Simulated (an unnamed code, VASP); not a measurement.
Two plane-wave programs on AlP

INCAR

```
PREC = Accurate
ENCUT = 500
EDIFF = 1E-6
ISMEAR = 0
SIGMA = 0.05
LREAL = False
LASPH = True
NELM = 120
ALGO = Normal
ISIF = 2
LWAVE = False
LCHARG = False
GGA = PE
NBANDS = 11
GGA_COMPAT = False
```

Contents of KPOINTS:

```
regular mesh
0
Gamma
  8 8 8
```

The input POSCAR:

```
AlP
1.0
    0.0000000000      2.7255000000      2.6573625000
    2.7255000000      0.0000000000      2.6573625000
    2.7255000000      2.7255000000      0.0000000000
Al P
1 1
Direct
    0.0000000000      0.0000000000      0.0000000000
    0.7500000000      0.7500000000      0.7500000000
```

Input for the unnamed code:

```yaml
crystal:
  lattice:
    - [0.0, 2.7255, 2.6573625]
    - [2.7255, 0.0, 2.6573625]
    - [2.7255, 2.7255, 0.0]
  atoms:
    - { symbol: Al, position: [0.0, 0.0, 0.0] }
    - { symbol: P, position: [0.75, 0.75, 0.75] }
basis:
  ecutwfc: 420
kpoints:
  mp_grid: { grid: [8, 8, 8] }
hamiltonian:
  xc: pbe
scf:
  occupations: { method: gaussian, width: 0.05 }
output:
  forces: true
  stress: true
  eigenvalues: true
```

Change from the starting cell: strain +0.000 along x and y, -0.025 along z, atoms carried along.

Alike in both runs: task single point; functional PBE; k mesh 8 × 8 × 8; occupations gaussian, width 0.05 eV; no spin polarisation.

```csv
,VASP,unnamed code
version,VASP 6.6.1,unnamed code
potentials or method,"VASP PAW PBE potentials, release 64 (Al, P), cutoff 500 eV","scalar-relativistic, plane waves, PAW"
valence electrons in the cell,8,8
```

VASP gave:

```
gap on the k mesh at the Fermi level (eV)                     : 1.35
least direct gap on the mesh (eV)                             : 3.48
pressure (GPa)                                                : 5.1
traceless stress, the component that is largest in VASP (GPa) : 0.98
```

Problem. Which values does the unnamed code return?

Solution. gap on the k mesh at the Fermi level (eV): 1.35; least direct gap on the mesh (eV): 3.48; pressure (GPa): 5.2; traceless stress, the component that is largest in VASP (GPa): 0.97.
